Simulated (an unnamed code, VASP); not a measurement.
# One calculation of Ti3O4, two programs

INCAR

```
SYSTEM = Ti3O4
PREC = Accurate ; ENCUT = 520
EDIFF = 1E-6 ; ISMEAR = 0
SIGMA = 0.15 ; LREAL = .FALSE.
LASPH = .TRUE. ; NELM = 60
ALGO = Normal ; ISIF = 2
LWAVE = .FALSE. ; LCHARG = .FALSE.
GGA = PS ; NBANDS = 39
```

KPOINTS

```
Automatic mesh
0
G
  8 8 14
  0 0 0
```

The input POSCAR:

```
Ti3O4
1.0
    3.2040978515     -4.0303540220      0.0000000000
    3.2040978515      4.0303540220      0.0000000000
    0.0000000000      0.0000000000      2.9690273773
Ti O
3 4
Direct
    0.0000000000      0.0000000000      0.5000000000
    0.5000000000      0.0000000000      0.0000000000
    0.0000000000      0.5000000000      0.0000000000
    0.7627833111      0.7627833111      0.0000000000
    0.2588765548      0.7411234452      0.5000000000
    0.2372166889      0.2372166889      0.0000000000
    0.7411234452      0.2588765548      0.5000000000
```

Input for the unnamed code:

```yaml
crystal:
  lattice:
    - [3.2040978515, -4.030354022, 0.0]
    - [3.2040978515, 4.030354022, 0.0]
    - [0.0, 0.0, 2.9690273773]
  atoms:
    - { symbol: Ti, position: [0.0, 0.0, 0.5] }
    - { symbol: Ti, position: [0.5, 0.0, 0.0] }
    - { symbol: Ti, position: [0.0, 0.5, 0.0] }
    - { symbol: O, position: [0.7627833111, 0.7627833111, 0.0] }
    - { symbol: O, position: [0.2588765548, 0.7411234452, 0.5] }
    - { symbol: O, position: [0.2372166889, 0.2372166889, 0.0] }
    - { symbol: O, position: [0.7411234452, 0.2588765548, 0.5] }
basis:
  ecutwfc: 420
kpoints:
  mp_grid: { grid: [8, 8, 14] }
hamiltonian:
  xc: pbesol
scf:
  occupations: { method: gaussian, width: 0.15 }
output:
  forces: true
  stress: true
  eigenvalues: true
```

Change from the starting cell: strain +0.1000 x Voigt [1, 0, 0, 0, 0, 0], atoms carried along.

Alike in both runs: task single point; functional PBEsol; k mesh 8 × 8 × 14; occupations gaussian, width 0.15 eV; no spin polarisation.

|  | VASP | unnamed code |
| --- | --- | --- |
| version | VASP 6.6.1 | unnamed code |
| potentials or method | VASP PAW PBE potentials, release 64 (Ti_sv, O) | scalar-relativistic, plane waves, PAW |
| plane-wave cutoff (eV) | 520 | 420 |
| valence electrons in the cell | 60 | 60 |

```csv
,VASP,unnamed code,unnamed code less VASP
gap on the k mesh at the Fermi level (eV),none,none,-
pressure (GPa),-16.3,-16.9,-0.58
"traceless stress, the component that is largest in VASP (GPa)",-8.64,-8.53,+0.115
rms of the force components (eV/Å),0.346,0.354,+0.0078
```

VASP's potentials were made for PBE, not for PBEsol. Atom by atom the forces differ by 0.009 eV/Å (rms over components). A gap of «none» marks a metal or a gap that the smearing closes. The functional is the same, so the differences come from potentials, cutoffs and numerics.

Cost of the runs:

- unnamed code: 12 s of wall time on 2 threads of an Arm Neoverse V2, started by `dft run input.yaml --threads 2 --pin off --max-ram 5120MiB --backend cpu --events-out ev --progress --plain --runs-dir out`.

Each time is that of a single run on a shared host, so it is rough. A time includes anything else that the run computed. The unnamed code was a development build.
